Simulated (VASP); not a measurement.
# Ir4W (F-43m) in VASP: a series of runs

Runs on Ir4W. Level: PBE. Tasks: single point, relaxation of cell and atoms.

Program: VASP 6.6.1. These are calculated values, not measurements. Logs are shortened: lines on timing, memory, paths and dates and some standing lists are left out, and cuts for length are marked.

### 1 The cell of the first run

The structure is cubic, space group F-43m (No. 216). The conventional cell has a = 7.180 Å, b = 7.180 Å, c = 7.180 Å, α = 90.00°, β = 90.00°, γ = 90.00°. Ir (site symmetry 3m) has 6 Ir at 2.53 to 2.55 Å and 3 W at 2.98 Å within 3.3 Å. W (site symmetry -43m) has 12 Ir at 2.98 Å within 3.9 Å.

The cell was generated, and may not be a known phase.

### 2 Single point, PBE

Input file INCAR:

```
  ALGO = Normal
  EDIFF = 1E-6
  ENCUT = 500
  GGA = PE
  GGA_COMPAT = F
  ISIF = 2
  ISMEAR = 0
  LASPH = T
  LCHARG = F
  LREAL = F
  LWAVE = F
  NBANDS = 33
  NELM = 120
  PREC = Accurate
  SIGMA = 0.2
```

Input file KPOINTS:

```
k-points
0
Gamma
  4 4 4
```

Input file POSCAR:

```
Ir4W
1.0
    0.0000000000      3.5897955497      3.5897955497
    3.5897955497      0.0000000000      3.5897955497
    3.5897955497      3.5897955497      0.0000000000
Ir W
4 1
Direct
    0.3744732108      0.3744732108      0.3744732108
    0.3744732108      0.3744732108      0.8765803676
    0.3744732108      0.8765803676      0.3744732108
    0.8765803676      0.3744732108      0.3744732108
    0.7500000000      0.7500000000      0.7500000000
```

Potentials or basis: VASP PAW PBE potentials, release 64 (Ir, W_sv).

Run with:

```bash
$ cat potpaw_PBE.64/Ir/POTCAR potpaw_PBE.64/W_sv/POTCAR > POTCAR
$ mpirun -np 1 vasp_std > vasp.out
```

OUTCAR:

```text
EDIFF = 1E-6
   ENCUT = 500
   GGA = PE
   ISIF = 2
   ISMEAR = 0
   LASPH = T
   LREAL = F
   NELM = 120
   PREC = Accurate

 ion  position               nearest neighbor table
   1  0.374  0.374  0.374-   2 2.53   3 2.53   4 2.53   4 2.55   3 2.55   2 2.55   5 2.98   5 2.98
                             5 2.98
   2  0.374  0.374  0.877-   1 2.53   3 2.53   4 2.53   3 2.55   4 2.55   1 2.55   5 2.98   5 2.98
                             5 2.98
   3  0.374  0.877  0.374-   1 2.53   2 2.53   4 2.53   4 2.55   2 2.55   1 2.55   5 2.98   5 2.98
                             5 2.98
   4  0.877  0.374  0.374-   1 2.53   2 2.53   3 2.53   3 2.55   2 2.55   1 2.55   5 2.98   5 2.98
                             5 2.98
   5  0.750  0.750  0.750-   3 2.98   4 2.98   2 2.98   2 2.98   3 2.98   4 2.98   1 2.98   1 2.98
                             1 2.98   2 2.98   3 2.98   4 2.98

  LATTYP: Found a face centered cubic cell.
 ALAT       =     7.1795910994

  Lattice vectors:

 A1 = (   0.0000000000,   3.5897955497,   3.5897955497)
 A2 = (   3.5897955497,   0.0000000000,   3.5897955497)
 A3 = (   3.5897955497,   3.5897955497,   0.0000000000)

Analysis of symmetry for initial positions (statically):
=====================================================================
 Subroutine PRICEL returns:
 Original cell was already a primitive cell.

 Routine SETGRP: Setting up the symmetry group for a
 face centered cubic supercell.

 Subroutine GETGRP returns: Found 24 space group operations
 (whereof 24 operations were pure point group operations)
 out of a pool of 48 trial point group operations.

The static configuration has the point symmetry T_d .

Analysis of symmetry for dynamics (positions and initial velocities):
=====================================================================
 Subroutine PRICEL returns:
 Original cell was already a primitive cell.

 Routine SETGRP: Setting up the symmetry group for a
 face centered cubic supercell.

 Subroutine GETGRP returns: Found 24 space group operations
 (whereof 24 operations were pure point group operations)
 out of a pool of 48 trial point group operations.

The dynamic configuration has the point symmetry T_d .

 Subroutine INISYM returns: Found 24 space group operations
 (whereof 24 operations are pure point group operations),
 and found     1 'primitive' translations

----------------------------------------------------------------------------------------

                                     Primitive cell

  volume of cell :      92.5207

  direct lattice vectors                    reciprocal lattice vectors
     0.000000000  3.589795550  3.589795550    -0.139283698  0.139283698  0.139283698
     3.589795550  0.000000000  3.589795550     0.139283698 -0.139283698  0.139283698
     3.589795550  3.589795550  0.000000000     0.139283698  0.139283698 -0.139283698

  length of vectors
     5.076737553  5.076737553  5.076737553     0.241246442  0.241246442  0.241246442

  position of ions in fractional coordinates (direct lattice)
     0.374473211  0.374473211  0.374473211
     0.374473211  0.374473211  0.876580368
     0.374473211  0.876580368  0.374473211
     0.876580368  0.374473211  0.374473211
     0.750000000  0.750000000  0.750000000

  ion indices of the primitive-cell ions
   primitive index   ion index
                 1           1
                 2           2
                 3           3
                 4           4
                 5           5

----------------------------------------------------------------------------------------

 KPOINTS: k-points

Automatic generation of k-mesh.
 Grid dimensions read from file:
 generate k-points for:    4    4    4

 Generating k-lattice:

  Cartesian coordinates                     Fractional coordinates (reciprocal lattice)
    -0.034820925  0.034820925  0.034820925     0.250000000  0.000000000  0.000000000
     0.034820925 -0.034820925  0.034820925     0.000000000  0.250000000  0.000000000
     0.034820925  0.034820925 -0.034820925     0.000000000  0.000000000  0.250000000

  Length of vectors
     0.060311610  0.060311610  0.060311610

  Shift w.r.t. Gamma in fractional coordinates (k-lattice)
     0.000000000  0.000000000  0.000000000

 Subroutine IBZKPT returns following result:
 ===========================================

 Found      8 irreducible k-points:

 Following reciprocal coordinates:
            Coordinates               Weight
  0.000000  0.000000  0.000000      1.000000
  0.250000  0.000000  0.000000      8.000000
  0.500000  0.000000  0.000000      4.000000
  0.250000  0.250000  0.000000      6.000000
  0.500000  0.250000  0.000000     24.000000
 -0.250000  0.250000  0.000000     12.000000
  0.500000  0.500000  0.000000      3.000000
 -0.250000  0.500000  0.250000      6.000000
   k-points           NKPTS =      8   k-points in BZ     NKDIM =      8   number of bands    NBANDS=     33
   number of dos      NEDOS =    301   number of ions     NIONS =      5
   total plane-waves  NPLWV =  64000
   dimension x,y,z NGX =    40 NGY =   40 NGZ =   40
   dimension x,y,z NGXF=    80 NGYF=   80 NGZF=   80
   ions per type =               4   1
   NGX,Y,Z   is equivalent  to a cutoff of  13.10, 13.10, 13.10 a.u.
   NGXF,Y,Z  is equivalent  to a cutoff of  26.20, 26.20, 26.20 a.u.
 SYSTEM =  unknown system
   PREC   = accura    normal or accurate (medium, high low for compatibility)
   ISTART =      0    job   : 0-new  1-cont  2-samecut
   ICHARG =      2    charge: 1-file 2-atom 10-const
   ISPIN  =      1    spin polarized calculation?
   LNONCOLLINEAR =      F non collinear calculations
   LSORBIT =      F    spin-orbit coupling
   LASPH  =      T    aspherical Exc in radial PAW
   ENCUT  =  500.0 eV  36.75 Ry    6.06 a.u.   9.26  9.26  9.26*2*pi/ulx,y,z
   NELM   =    120;   NELMIN=  2; NELMDL= -5     # of ELM steps
   EDIFF  = 0.1E-05   stopping-criterion for ELM
   LREAL  =      F    real-space projection
   EDIFFG = 0.1E-04   stopping-criterion for IOM
   NSW    =      0    number of steps for IOM
   IBRION =     -1    ionic relax: 0-MD 1-quasi-New 2-CG
   NFREE  =      0    steps in history (QN), initial steepest desc. (CG)
   ISIF   =      2    stress and relaxation
   ISYM   =      2    0-nonsym 1-usesym 2-fastsym
   POTIM  = 0.5000    time-step for ionic-motion
   TEBEG  =    0.0;   TEEND  =   0.0 temperature during run
   PSTRESS=    0.0 pullay stress
   NELECT =      50.0000    total number of electrons
   NUPDOWN=      -1.0000    fix difference up-down
   EMIN   =  10.00;   EMAX   =-10.00  energy-range for DOS
   EFERMI =   0.00;   METHOD = LEGACY
   ISMEAR =     0;   SIGMA  =   0.20  broadening in eV -4-tet -1-fermi 0-gaus
   EFERMI_NEDOS =   21; number of points for ismear=-14 and -15
   IALGO  =     38    algorithm
   IMIX   =      4    mixing-type and parameters
     AMIX     =   0.40;   BMIX     =  1.00
     AMIX_MAG =   1.60;   BMIX_MAG =  1.00
  volume/ion in A,a.u.               =      18.50       124.87
  Fermi-wavevector in a.u.,A,eV,Ry     =   1.333476  2.519904 24.193302  1.778158
  Thomas-Fermi vector in A             =   2.462331
   LORBIT       =      0    0 simple, 1 ext, 2 COOP (PROOUT), +10 PAW based schemes
   GGA     = PE    functional components
   LHFCALC =     F    Hartree Fock is set to
   AEXX    =    0.0000 exact exchange contribution
   IVDW    =     0    specifies the selected vdW correction
   LEPSILON=     F    determine dielectric tensor
   LRPA    =     F    only Hartree local field effects (RPA)
 non-spin polarized calculation
 Gauss-broadening in eV      SIGMA  =   0.20
  energy-cutoff  :      500.00
  volume of cell :       92.52
 maximum number of plane-waves:      2397
 NGX is ok and might be reduce to    40

 number of electron      49.9999997 magnetization

 Free energy of the ion-electron system (eV)
  ---------------------------------------------------
  ext. energy  EPLUGINS =         0.00000000
  ---------------------------------------------------
  free energy    TOTEN  =       -45.10902754 eV

  energy without entropy =      -45.02455345  energy(sigma->0) =      -45.06679050

 E-fermi :   7.2390     XC(G=0): -12.1304

 val. band max:        7.1197308071   @ k =  -0.2500   0.2500   0.0000
 cond. band min:       7.2456888719   @ k =  -0.2500   0.5000   0.2500
 fundamental gap:      0.1259580648
 Fermi energy:         7.2389840019

 k-point     1 :       0.0000    0.0000    0.0000
  band No.  band energies     occupation
      1     -68.0898      2.00000
      2     -32.1229      2.00000
      3     -32.1229      2.00000
      4     -32.1229      2.00000
      5      -2.9832      2.00000
      6      -0.2354      2.00000
[... 25 lines left out ...]
     32      11.1894      0.00000
     33      11.1894      0.00000

 k-point     2 :       0.2500    0.0000    0.0000
  band No.  band energies     occupation
      1     -68.0897      2.00000
      2     -32.1236      2.00000
      3     -32.1227      2.00000
      4     -32.1227      2.00000
      5      -2.3324      2.00000
      6       0.2711      2.00000
[... 25 lines left out ...]
     32      10.3984      0.00000
     33      11.5543      0.00000

 k-point     3 :       0.5000    0.0000    0.0000
  band No.  band energies     occupation
      1     -68.0897      2.00000
      2     -32.1244      2.00000
      3     -32.1225      2.00000
      4     -32.1225      2.00000
      5      -1.5265      2.00000
      6       0.9634      2.00000
[... 25 lines left out ...]
     32      10.0915      0.00000
     33      11.3942      0.00000

 k-point     4 :       0.2500    0.2500    0.0000
  band No.  band energies     occupation
      1     -68.0897      2.00000
      2     -32.1233      2.00000
      3     -32.1229      2.00000
      4     -32.1229      2.00000
      5      -2.0538      2.00000
      6       0.4180      2.00000
[... 25 lines left out ...]
     32       9.9622      0.00000
     33      11.4071      0.00000

 k-point     5 :       0.5000    0.2500    0.0000
  band No.  band energies     occupation
      1     -68.0897      2.00000
      2     -32.1240      2.00000
      3     -32.1229      2.00000
      4     -32.1228      2.00000
      5      -0.9709      2.00000
      6       0.8237      2.00000
[... 25 lines left out ...]
     32       9.2125      0.00000
     33      11.0896      0.00000

 k-point     6 :      -0.2500    0.2500    0.0000
  band No.  band energies     occupation
      1     -68.0897      2.00000
      2     -32.1239      2.00000
      3     -32.1230      2.00000
      4     -32.1225      2.00000
      5      -1.4143      2.00000
      6       0.8479      2.00000
[... 25 lines left out ...]
     32       9.1971      0.00000
     33      11.0124      0.00000

 k-point     7 :       0.5000    0.5000    0.0000
  band No.  band energies     occupation
      1     -68.0897      2.00000
      2     -32.1238      2.00000
      3     -32.1230      2.00000
      4     -32.1230      2.00000
      5      -0.0323      2.00000
      6      -0.0058      2.00000
[... 25 lines left out ...]
     32      10.0776      0.00000
     33      11.4970      0.00000

 k-point     8 :      -0.2500    0.5000    0.2500
  band No.  band energies     occupation
      1     -68.0897      2.00000
      2     -32.1238      2.00000
      3     -32.1230      2.00000
      4     -32.1229      2.00000
      5       0.1789      2.00000
      6       0.2432      2.00000
[... 25 lines left out ...]
     32       9.0957      0.00000
     33       9.2454      0.00000

------------------------ aborting loop because EDIFF is reached ----------------------------------------

  FORCE on cell =-STRESS in cart. coord.  units (eV):
  Direction    XX          YY          ZZ          XY          YZ          ZX
  --------------------------------------------------------------------------------------
  -------------------------------------------------------------------------------------
  Total        0.1248803      0.1248803      0.1248803      0.0000000      0.0000000      0.0000000
  in kB        2.1625459      2.1625459      2.1625459      0.0000000      0.0000000      0.0000000
  external PRESSURE =       2.1625459 kB  Pullay stress =       0.0000000 kB

 VOLUME and BASIS-vectors are now :
 -----------------------------------------------------------------------------
  energy-cutoff  :      500.00
  volume of cell :       92.52
      direct lattice vectors                 reciprocal lattice vectors
     0.000000000  3.589795550  3.589795550    -0.139283698  0.139283698  0.139283698
     3.589795550  0.000000000  3.589795550     0.139283698 -0.139283698  0.139283698
     3.589795550  3.589795550  0.000000000     0.139283698  0.139283698 -0.139283698

 POSITION                                       TOTAL-FORCE (eV/Angst)
 -----------------------------------------------------------------------------------
      2.68856      2.68856      2.68856         0.007031      0.007031      0.007031
      4.49103      4.49103      2.68856        -0.007031     -0.007031      0.007031
      4.49103      2.68856      4.49103        -0.007031      0.007031     -0.007031
      2.68856      4.49103      4.49103         0.007031     -0.007031     -0.007031
      5.38469      5.38469      5.38469        -0.000000     -0.000000     -0.000000
 -----------------------------------------------------------------------------------
    total drift:                                0.000000      0.000000      0.000000

  FREE ENERGIE OF THE ION-ELECTRON SYSTEM (eV)
  ---------------------------------------------------
  free  energy   TOTEN  =       -45.1090275367 eV

  energy  without entropy=      -45.0245534535  energy(sigma->0) =      -45.06679050
```

Wall time 47 s (1 thread of Intel Xeon (Emerald Rapids), shared host); peak memory 0.24 GiB.

What came out:

- Free energy: -45.1090 eV
- Pressure: 0.2 GPa
- Largest force: 0.012 eV/Å
- Band gap on the k mesh: zero (bands 25 and 26 overlap by 0.61 eV)

Forces on the atoms (eV/Å):
```
Ir   0.007  0.007  0.007
Ir  -0.007 -0.007  0.007
Ir  -0.007  0.007 -0.007
Ir   0.007 -0.007 -0.007
W    0.000  0.000  0.000
```

Levels at points of the mesh, in eV from the Fermi level:
```tsv
k point	band 23	band 24	band 25	band 26	band 27	band 28
(0.00, 0.00, 0.00)	0.02	0.02	0.02	0.46	0.46	1.43
(0.50, 0.00, 0.00)	-0.66	-0.28	-0.28	0.49	0.53	0.53
(0.50, 0.50, 0.00)	-0.95	-0.79	-0.79	-0.52	-0.28	1.13
```

Caveat: the k points lie up to 0.38 Å⁻¹ apart, too coarse for converged energies and pressures of a metal; spin-orbit coupling is left out, which moves the levels of the heavy elements.

### 3 Relaxation of cell and atoms, PBE

This run uses another cell than the first one, of 17.76 Å³/atom.

Input file INCAR:

```
PREC     = Accurate       # precision mode
ENCUT    = 500            # plane-wave cutoff, eV
EDIFF    = 1E-7           # SCF threshold, eV
ISMEAR   = 0              # smearing method
SIGMA    = 0.2            # smearing width, eV
LREAL    = False          # projectors in reciprocal space
LASPH    = True           # aspherical terms in the spheres
NELM     = 120            # most SCF steps
ALGO     = Normal         # electronic algorithm
ISIF     = 3              # what is computed and relaxed
LWAVE    = False          # write WAVECAR
LCHARG   = False          # write CHGCAR
GGA      = PE             # functional
IBRION   = 2              # ionic algorithm
NSW      = 36             # ionic steps
EDIFFG   = -0.08          # ionic threshold
GGA_COMPAT= False        
NELMIN   = 4
```

Input file KPOINTS:

```
Automatic mesh
0
Gamma
  4 4 4
```

Input file POSCAR:

```
Ir4W
1.0
    0.0000000000      3.5411598800      3.5411598800
    3.5411598800      0.0000000000      3.5411598800
    3.5411598800      3.5411598800      0.0000000000
Ir W
4 1
Direct
    0.3809989800      0.3809989800      0.3809989800
    0.3809989800      0.3809989800      0.8570030600
    0.3809989800      0.8570030600      0.3809989800
    0.8570030600      0.3809989800      0.3809989800
    0.7500000000      0.7500000000      0.7500000000
```

Potentials or basis: VASP PAW PBE potentials, release 64 (Ir, W_sv).

Run with:

```bash
$ cat potpaw_PBE.64/Ir/POTCAR potpaw_PBE.64/W_sv/POTCAR > POTCAR
$ mpirun -np 1 vasp_std > vasp.out
```

Wall time 5.3 min (1 thread of Intel Xeon 8481C, shared host); peak memory 0.25 GiB.

The run converged. Its results:

```yaml
Free_energy: -45.1072 eV
Relaxed_volume: 18.52 Å³/atom
Relaxed_cell: a = 5.078 Å, b = 5.078 Å, c = 5.078 Å, α = 60.00°, β = 60.00°, γ = 60.00°
Space_group_after_relaxing_to_0.1_Å: F-43m (No. 216)
Pressure_after_relaxing: 0.1 GPa
Largest_force_after_relaxing: 0.017 eV/Å
Band_gap_on_the_k_mesh: zero (bands 25 and 26 overlap by 0.61 eV)
```

Forces in eV/Å, atoms in the order of the input:
```
Ir  -0.010 -0.010 -0.010
Ir   0.010  0.010 -0.010
Ir   0.010 -0.010  0.010
Ir  -0.010  0.010  0.010
W    0.000  0.000  0.000
```

Final structure:
```yaml
crystal:
  lattice:
    - [0.00000, 3.59053, 3.59053]
    - [3.59053, 0.00000, 3.59053]
    - [3.59053, 3.59053, 0.00000]
  atoms:
    - { symbol: Ir, position: [0.37451, 0.37451, 0.37451] }
    - { symbol: Ir, position: [0.37451, 0.37451, 0.87648] }
    - { symbol: Ir, position: [0.37451, 0.87648, 0.37451] }
    - { symbol: Ir, position: [0.87648, 0.37451, 0.37451] }
    - { symbol: W, position: [0.75000, 0.75000, 0.75000] }
```

Levels at points of the mesh, in eV from the Fermi level:
```tsv
k point	band 21	band 22	band 23	band 24	band 25	band 26	band 27	band 28	band 29	band 30
(0.00, 0.00, 0.00)	-0.54	-0.54	0.02	0.02	0.02	0.46	0.46	1.43	2.79	2.79
(0.50, 0.00, 0.00)	-1.05	-1.05	-0.66	-0.28	-0.28	0.49	0.53	0.53	0.96	0.96
(0.50, 0.50, 0.00)	-2.61	-2.55	-0.95	-0.79	-0.79	-0.52	-0.28	1.12	1.18	1.18
```

Caveat: the k points lie up to 0.38 Å⁻¹ apart in the final cell, too coarse for converged energies and pressures of a metal; spin-orbit coupling is left out, which moves the levels of the heavy elements.

The gap in the log of VASP goes by the Fermi energy; the results here count the filled bands.